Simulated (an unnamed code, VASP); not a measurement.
Two plane-wave programs on SbH2

```
Sb H
1.0
     0.00000    2.60583    2.60583
     2.60583    0.00000    2.60583
     2.60583    2.60583    0.00000
Sb H
1 2
Direct
  0.00000 0.00000 0.00000
  0.25000 0.25000 0.25000
  0.75000 0.75000 0.75000
```

Alike in both runs: task relaxation of cell and atoms; functional PBEsol; k mesh 14 × 14 × 14; occupations gaussian, width 0.1 eV; no spin polarisation.

```csv
,VASP,unnamed code
version,VASP 6.6.1,unnamed code
potentials or method,"VASP PAW PBE potentials, release 64 (Sb, H)","scalar-relativistic, plane waves, PAW"
plane-wave cutoff (eV),600,420
valence electrons in the cell,7,17
```

VASP gave:

- gap on the k mesh at the Fermi level, each at its own relaxed structure (eV): none
- relaxed volume (Å³/atom): 11.75
- relaxed length of the cell vector where the two differ most in proportion (Å): 3.680

Task: Estimate the unnamed code's values.

Result: gap on the k mesh at the Fermi level, each at its own relaxed structure (eV): none; relaxed volume (Å³/atom): 11.74; relaxed length of the cell vector where the two differ most in proportion (Å): 3.680.

VASP's potentials were made for PBE, not for PBEsol. A gap of «none» marks a metal or a gap that the smearing closes. VASP's potentials hold 7 valence electrons a cell and the unnamed code's 17, so a difference there can come from the potentials and not from the codes.

Spin-orbit coupling is off throughout.

How long it took:

|  | VASP | unnamed code |
| --- | --- | --- |
| wall time | not given | 14 s |
| run on | 1 core | 1 thread |
| processor | Intel Xeon Platinum 8259CL (Skylake/Cascade Lake) | Arm Neoverse V1 |
| launch command | `mpirun -np 1 vasp_std > vasp.out` | `dft run input.yaml --threads 1 --pin off --max-ram 2560MiB --backend cpu --events-out ev --progress --plain --runs-dir out` |

Each time is that of a single run on a shared host, so it is rough. The unnamed code's time covers its whole relaxation, of 4 steps. The unnamed code was a development build.
